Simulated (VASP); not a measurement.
Here is a VASP 6.6.1 calculation.

Contents of INCAR:

```
SYSTEM = Tb
ALGO = Normal
EDIFF = 1E-6
ENCUT = 520
GGA = PE
ISIF = 2
ISMEAR = -1
ISPIN = 2
LASPH = .TRUE.
LCHARG = .TRUE.
LELF = .TRUE.
LMAXMIX = 6
LORBIT = 11
LREAL = .FALSE.
LVHAR = .TRUE.
LWAVE = .FALSE.
MAGMOM = 6
NBANDS = 20
NELM = 150
PREC = Accurate
SIGMA = 0.05
```

File KPOINTS:

```
k-points
0
G
  15 15 15
  0 0 0
```

The input POSCAR:

```
Tb
1.0
    0.0000000000      2.5142676560      2.5142676560
    2.5142676560      0.0000000000      2.5142676560
    2.5142676560      2.5142676560      0.0000000000
Tb
1
Direct
    0.0000000000      0.0000000000      0.0000000000
```

Potentials or basis: VASP PAW PBE potentials, release 64 (Tb).

The run is started by

```sh
$ cat potpaw_PBE.64/Tb/POTCAR > POTCAR
$ mpirun -np 1 vasp_std > vasp.out
```

(1) Estimate the pressure.

(2) Predict the net moment.

Results:

(1) 0.2 GPa.

(2) 5.95 μB per cell.

Caveat: the magnetic or orbital state may not be the lowest.

The PBE single point behind this took 15 min on one MPI rank of AMD EPYC 9R45. The host was shared with other jobs.
